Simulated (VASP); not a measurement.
A run of VASP 6.6.1:

INCAR

```
PREC = Accurate
ENCUT = 500
EDIFF = 1E-6
ISMEAR = -1
SIGMA = 0.0272
LREAL = False
LASPH = True
NELM = 200
ALGO = Normal
ISIF = 2
LWAVE = False
LCHARG = False
GGA = PS
NBANDS = 16
GGA_COMPAT = False
LMAXMIX = 6
```

The input KPOINTS:

```
Automatic mesh
0
Gamma
  8 8 8
```

File POSCAR:

```
ThTe
1.0
    3.8380000000      0.0000000000      0.0000000000
    0.0000000000      3.8380000000      0.0000000000
    0.0000000000      0.0000000000      3.8380000000
Th Te
1 1
Direct
    0.5000000000      0.5000000000      0.5000000000
    0.0000000000      0.0000000000      0.0000000000
```

Potentials or basis: VASP PAW PBE potentials, release 64 (Th, Te).

Command:

```sh
$ cat potpaw_PBE.64/Th/POTCAR potpaw_PBE.64/Te/POTCAR > POTCAR
$ mpirun -np 1 vasp_std > vasp.out
```

Hardware: 1 thread of Intel(R) Xeon(R) Platinum 8488C (Sapphire Rapids) (shared host).

**Question.** Estimate the wall time of this run.

**Answer.** It took 22 s on 1 thread of Intel(R) Xeon(R) Platinum 8488C (Sapphire Rapids) (shared host), peak memory 0.18 GiB. Counts: scf iterations 14, k points 35.
